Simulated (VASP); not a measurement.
# Cu (Fm-3m) in VASP: a series of runs, part 2 of 2

VASP 6.6.1. Earlier steps stand in the parts before.

### 4 Single point, PBE+D3(BJ)

This run uses another cell than the first one, of 11.30 Å³/atom.

The input, INCAR:

```
PREC     = Accurate       # precision mode
ENCUT    = 600            # plane-wave cutoff, eV
EDIFF    = 1E-6           # SCF threshold, eV
ISMEAR   = -1             # smearing method
SIGMA    = 0.05           # smearing width, eV
LREAL    = False          # projectors in reciprocal space
LASPH    = True           # aspherical terms in the spheres
NELM     = 120            # most SCF steps
ALGO     = Normal         # electronic algorithm
ISIF     = 2              # what is computed and relaxed
LWAVE    = False          # write WAVECAR
LCHARG   = False          # write CHGCAR
GGA      = PE             # functional
IVDW     = 12             # dispersion correction
NBANDS   = 12             # bands
GGA_COMPAT= False
```

The input, KPOINTS:

```
Automatic mesh
0
Gamma
  13 13 13
```

The input, POSCAR:

```
Cu
1.0
    0.0000000000      1.7812327209      1.7812327209
    1.7812327209      0.0000000000      1.7812327209
    1.7812327209      1.7812327209      0.0000000000
Cu
1
Direct
    0.0000000000      0.0000000000      0.0000000000
```

Potentials or basis: VASP PAW PBE potentials, release 64 (Cu).

Launch:

```
> cat potpaw_PBE.64/Cu/POTCAR > POTCAR
> mpirun -np 1 vasp_std > vasp.out
```

OUTCAR:

```text
PREC = Accurate
   ENCUT = 600
   EDIFF = 1E-6
   ISMEAR = -1
   LREAL = False
   LASPH = True
   NELM = 120
   ISIF = 2
   GGA = PE
   IVDW = 12
 IVDW          = 12

 ion  position               nearest neighbor table
   1  0.000  0.000  0.000-

  LATTYP: Found a face centered cubic cell.
 ALAT       =     3.5624654418

  Lattice vectors:

 A1 = (   0.0000000000,   1.7812327209,   1.7812327209)
 A2 = (   1.7812327209,   0.0000000000,   1.7812327209)
 A3 = (   1.7812327209,   1.7812327209,   0.0000000000)

Analysis of symmetry for initial positions (statically):
=====================================================================
 Subroutine PRICEL returns:
 Original cell was already a primitive cell.

 Routine SETGRP: Setting up the symmetry group for a
 face centered cubic supercell.

 Subroutine GETGRP returns: Found 48 space group operations
 (whereof 48 operations were pure point group operations)
 out of a pool of 48 trial point group operations.

The static configuration has the point symmetry O_h .

Analysis of symmetry for dynamics (positions and initial velocities):
=====================================================================
 Subroutine PRICEL returns:
 Original cell was already a primitive cell.

 Routine SETGRP: Setting up the symmetry group for a
 face centered cubic supercell.

 Subroutine GETGRP returns: Found 48 space group operations
 (whereof 48 operations were pure point group operations)
 out of a pool of 48 trial point group operations.

The dynamic configuration has the point symmetry O_h .

 Subroutine INISYM returns: Found 48 space group operations
 (whereof 48 operations are pure point group operations),
 and found     1 'primitive' translations

----------------------------------------------------------------------------------------

                                     Primitive cell
[... 113 lines left out ...]
   LORBIT       =      0    0 simple, 1 ext, 2 COOP (PROOUT), +10 PAW based schemes
   GGA     = PE    functional components
   LHFCALC =     F    Hartree Fock is set to
   AEXX    =    0.0000 exact exchange contribution
   IVDW    =    12    specifies the selected vdW correction
   LEPSILON=     F    determine dielectric tensor
   LRPA    =     F    only Hartree local field effects (RPA)
 non-spin polarized calculation
  energy-cutoff  :      600.00
  volume of cell :       11.30
 maximum number of plane-waves:       388
   NGX =  9   NGY =  9   NGZ =  9

 number of electron      11.0000013 magnetization

 Free energy of the ion-electron system (eV)
  ---------------------------------------------------
  ext. energy  EPLUGINS =         0.00000000
  ---------------------------------------------------
  free energy    TOTEN  =        -3.71018569 eV

  energy without entropy =       -3.70747151  energy(sigma->0) =       -3.70882860

 E-fermi :   8.3311     XC(G=0): -12.9834

 val. band max:        8.1438460324   @ k =   0.4615   0.2308   0.0000
 cond. band min:       8.3489495377   @ k =   0.4615   0.3077   0.0000
 fundamental gap:      0.2051035054
 Fermi energy:         8.3310831982

 k-point     1 :       0.0000    0.0000    0.0000
  band No.  band energies     occupation
      1      -1.5485      2.00000
      2       4.9725      2.00000
      3       4.9725      2.00000
      4       4.9725      2.00000
      5       5.8521      2.00000
      6       5.8521      2.00000
      7      31.0872      0.00000
      8      34.0764      0.00000
      9      34.0764      0.00000
     10      34.0764      0.00000
     11      36.6110      0.00000
     12      36.6110      0.00000
[... 331 lines left out ...]
 k-point    24 :       0.4615    0.1538    0.0000
  band No.  band energies     occupation
      1       3.0819      2.00000
      2       4.5822      2.00000
      3       4.9782      2.00000
      4       5.2650      2.00000
      5       6.4772      2.00000
      6       7.8018      1.99995
      7      14.4554      0.00000
      8      25.4474      0.00000
      9      26.8742      0.00000
     10      29.1014      0.00000
     11      39.0719      0.00000
     12      39.1099      0.00000

 [... further k-points ...]

------------------------ aborting loop because EDIFF is reached ----------------------------------------

 Edisp (eV)   -0.61023

 E8    (eV) :    -0.2618

  FORCE on cell =-STRESS in cart. coord.  units (eV):
  Direction    XX          YY          ZZ          XY          YZ          ZX
  --------------------------------------------------------------------------------------
  -------------------------------------------------------------------------------------
  Total       0.04469     0.04469     0.04469     0.00000    -0.00000     0.00000
  in kB       6.33440     6.33440     6.33440     0.00000    -0.00000     0.00000
  external pressure =        6.33 kB  Pullay stress =        0.00 kB

 VOLUME and BASIS-vectors are now :
 -----------------------------------------------------------------------------
  energy-cutoff  :      600.00
  volume of cell :       11.30
      direct lattice vectors                 reciprocal lattice vectors
     0.000000000  1.781232721  1.781232721    -0.280704477  0.280704477  0.280704477
     1.781232721  0.000000000  1.781232721     0.280704477 -0.280704477  0.280704477
     1.781232721  1.781232721  0.000000000     0.280704477  0.280704477 -0.280704477

 POSITION                                       TOTAL-FORCE (eV/Angst)
 -----------------------------------------------------------------------------------
      0.00000      0.00000      0.00000         0.000000      0.000000      0.000000
 -----------------------------------------------------------------------------------
    total drift:                                0.000000      0.000000      0.000000

  FREE ENERGIE OF THE ION-ELECTRON SYSTEM (eV)
  ---------------------------------------------------
  free  energy   TOTEN  =        -4.3204107670 eV

  energy  without entropy=       -4.3176965867  energy(sigma->0) =       -4.31905368
```

OSZICAR:

```text
N       E                     dE             d eps       ncg     rms          rms(c)
DAV:   1     0.479455070601E+02    0.47946E+02   -0.59233E+03  2200   0.176E+03
DAV:   2    -0.303308590188E+01   -0.50979E+02   -0.46918E+02  2096   0.225E+02
DAV:   3    -0.462321810593E+01   -0.15901E+01   -0.15824E+01  2392   0.443E+01
DAV:   4    -0.463316675429E+01   -0.99486E-02   -0.99474E-02  2304   0.310E+00
DAV:   5    -0.463325471350E+01   -0.87959E-04   -0.87958E-04  2408   0.298E-01    0.776E+00
DAV:   6    -0.405796647193E+01    0.57529E+00   -0.13959E+01  2416   0.726E+01    0.365E+00
DAV:   7    -0.372414755249E+01    0.33382E+00   -0.21035E+00  2420   0.281E+01    0.620E-01
DAV:   8    -0.371158186227E+01    0.12566E-01   -0.43375E-03  2320   0.861E-01    0.281E-01
DAV:   9    -0.371018227416E+01    0.13996E-02   -0.83049E-03  2548   0.162E+00    0.267E-02
DAV:  10    -0.371018685613E+01   -0.45820E-05   -0.30356E-05  2868   0.864E-02    0.793E-03
DAV:  11    -0.371018560008E+01    0.12560E-05   -0.79827E-07  1736   0.174E-02    0.216E-04
DAV:  12    -0.371018569114E+01   -0.91065E-07   -0.60122E-08  1248   0.279E-03
   1 F= -.43204108E+01 E0= -.43190537E+01  d E =-.271418E-02
```

stdout:

```text
POSCAR found type information on POSCAR Cu
 POSCAR found :  1 types and       1 ions
 scaLAPACK will be used
 LDA part: xc-table for (Slater+PW92), standard interpolation
 POSCAR, INCAR and KPOINTS ok, starting setup
 FFT: planning ... GRIDC
 FFT: planning ... GRID_SOFT
 FFT: planning ... GRID
 WAVECAR not read
 entering main loop
```

Run time: 8.6 s. Hardware: 1 thread of Intel Xeon 8259CL, shared host; peak memory 0.14 GiB.

Results:

| Item | Value |
| --- | --- |
| Free energy | -4.3204 eV |
| Pressure | 0.6 GPa |
| Band gap on the k mesh | zero (an odd number of electrons rules out a gap without spin polarisation) |
| Dispersion energy per atom | -0.610 eV |

Levels at points of the mesh, in eV from the Fermi level:
```tsv
k point	band 4	band 5	band 6	band 7	band 8	band 9
(0.00, 0.00, 0.00)	-3.36	-2.48	-2.48	22.76	25.75	25.75
```

### 5 Single point, PBE

This run uses another cell than the first one, of 11.81 Å³/atom.

The input, INCAR:

```
PREC = Accurate ; ENCUT = 600
EDIFF = 1E-6 ; ISMEAR = 0
SIGMA = 0.014 ; LREAL = False
LASPH = True ; NELM = 120
ALGO = Normal ; ISIF = 2
LWAVE = False ; LCHARG = True
GGA = PE ; LELF = True
LVHAR = True ; NBANDS = 12
GGA_COMPAT = False
```

The input, KPOINTS:

```
regular mesh
0
Gamma
  13 13 13
```

The input, POSCAR:

```
Cu
1.0
    0.0000000000      1.8075000000      1.8075000000
    1.8075000000      0.0000000000      1.8075000000
    1.8075000000      1.8075000000      0.0000000000
Cu
1
Direct
    0.0000000000      0.0000000000      0.0000000000
```

Potentials or basis: VASP PAW PBE potentials, release 64 (Cu).

Launch:

```
> cat potpaw_PBE.64/Cu/POTCAR > POTCAR
> mpirun -np 1 vasp_std > vasp.out
```

OUTCAR:

```text
PREC = Accurate
   ENCUT = 600
   EDIFF = 1E-6
   ISMEAR = 0
   LREAL = False
   LASPH = True
   NELM = 120
   ISIF = 2
   GGA = PE

 ion  position               nearest neighbor table
   1  0.000  0.000  0.000-

  LATTYP: Found a face centered cubic cell.
 ALAT       =     3.6150000000

  Lattice vectors:

 A1 = (   0.0000000000,   1.8075000000,   1.8075000000)
 A2 = (   1.8075000000,   0.0000000000,   1.8075000000)
 A3 = (   1.8075000000,   1.8075000000,   0.0000000000)

Analysis of symmetry for initial positions (statically):
=====================================================================
 Subroutine PRICEL returns:
 Original cell was already a primitive cell.

 Routine SETGRP: Setting up the symmetry group for a
 face centered cubic supercell.

 Subroutine GETGRP returns: Found 48 space group operations
 (whereof 48 operations were pure point group operations)
 out of a pool of 48 trial point group operations.

The static configuration has the point symmetry O_h .

Analysis of symmetry for dynamics (positions and initial velocities):
=====================================================================
 Subroutine PRICEL returns:
 Original cell was already a primitive cell.

[... 158 lines left out ...]
 Fermi energy:         7.7913498947

 k-point     1 :       0.0000    0.0000    0.0000
  band No.  band energies     occupation
      1      -1.7660      2.00000
      2       4.5521      2.00000
      3       4.5521      2.00000
      4       4.5521      2.00000
      5       5.3733      2.00000
      6       5.3733      2.00000
      7      30.1795      0.00000
      8      32.8235      0.00000
      9      32.8235      0.00000
     10      32.8235      0.00000
     11      35.3137      0.00000
     12      35.3137      0.00000
[... 331 lines left out ...]
 k-point    24 :       0.4615    0.1538    0.0000
  band No.  band energies     occupation
      1       2.7605      2.00000
      2       4.1973      2.00000
      3       4.5635      2.00000
      4       4.8270      2.00000
      5       5.9579      2.00000
      6       7.2495      2.00000
      7      13.6616      0.00000
      8      24.4474      0.00000
      9      25.7801      0.00000
     10      27.9921      0.00000
     11      37.7277      0.00000
     12      37.8348      0.00000

 [... further k-points ...]
[... 5 lines left out ...]
  --------------------------------------------------------------------------------------
  -------------------------------------------------------------------------------------
  Total        0.1672945      0.1672945      0.1672945     -0.0000000      0.0000000     -0.0000000
  in kB       22.6948468     22.6948468     22.6948468     -0.0000000      0.0000000     -0.0000000
  external PRESSURE =      22.6948468 kB  Pullay stress =       0.0000000 kB

 VOLUME and BASIS-vectors are now :
 -----------------------------------------------------------------------------
  energy-cutoff  :      600.00
  volume of cell :       11.81
      direct lattice vectors                 reciprocal lattice vectors
     0.000000000  1.807500000  1.807500000    -0.276625173  0.276625173  0.276625173
     1.807500000  0.000000000  1.807500000     0.276625173 -0.276625173  0.276625173
     1.807500000  1.807500000  0.000000000     0.276625173  0.276625173 -0.276625173

 POSITION                                       TOTAL-FORCE (eV/Angst)
 -----------------------------------------------------------------------------------
      0.00000      0.00000      0.00000         0.000000      0.000000      0.000000
 -----------------------------------------------------------------------------------
    total drift:                                0.000000      0.000000      0.000000

  FREE ENERGIE OF THE ION-ELECTRON SYSTEM (eV)
  ---------------------------------------------------
  free  energy   TOTEN  =        -3.7268949432 eV

  energy  without entropy=       -3.7268376444  energy(sigma->0) =       -3.72686629
```

stdout:

```text
POSCAR found type information on POSCAR Cu
 POSCAR found :  1 types and       1 ions
 scaLAPACK will be used
 LDA part: xc-table for (Slater+PW92), standard interpolation
 POSCAR, INCAR and KPOINTS ok, starting setup
 FFT: planning ... GRIDC
 FFT: planning ... GRID_SOFT
 FFT: planning ... GRID
 WAVECAR not read
 entering main loop
```

Run time: 9.8 s. Hardware: 1 thread of Intel Xeon 8259CL, shared host; peak memory 0.13 GiB.

Results:

| Item | Value |
| --- | --- |
| Free energy | -3.7269 eV |
| Pressure | 2.3 GPa |
| Band gap on the k mesh | zero (an odd number of electrons rules out a gap without spin polarisation) |

Levels at points of the mesh, in eV from the Fermi level:
```
           k point  band 2  band 3  band 4  band 5  band 6  band 7  band 8  band 9  band 10  band 11
(0.00, 0.00, 0.00)   -3.24   -3.24   -3.24   -2.42   -2.42   22.39   25.03   25.03    25.03    27.52
```

### 6 Summary

```csv
level,potentials or basis,cell,k mesh,cutoff (eV),smearing,gap on the mesh (eV),pressure (GPa)
r2SCAN+D4,"VASP PAW PBE potentials, release 64 (Cu_sv_GW)","a = 2.606 Å, angles 60.0°, 1 atom",13 × 13 × 13,900,fermi-dirac 0.05 eV,none,-13.7
PBE,"VASP PAW PBE potentials, release 64 (Cu)","a = 2.556 Å, angles 60.0°, 1 atom",6 × 6 × 6,600,fermi-dirac 0.06 eV,none,3.5
PBE+D3(BJ),"VASP PAW PBE potentials, release 64 (Cu)","a = 2.519 Å, angles 60.0°, 1 atom",13 × 13 × 13,600,fermi-dirac 0.05 eV,none,0.6
PBE,"VASP PAW PBE potentials, release 64 (Cu)","a = 2.556 Å, angles 60.0°, 1 atom",13 × 13 × 13,600,gaussian 0.014 eV,none,2.3
```

Alike in all rows: task single point; no spin polarisation.

Caveats: some runs use coarse meshes; the cell stands under tension (at least some runs); the PAW data sets were made with another functional, which shifts forces and pressure a little (at least some runs).

Absolute energies hang on the potentials; compare differences alone.

The gap in the log of VASP goes by the Fermi energy; the results here count the filled bands.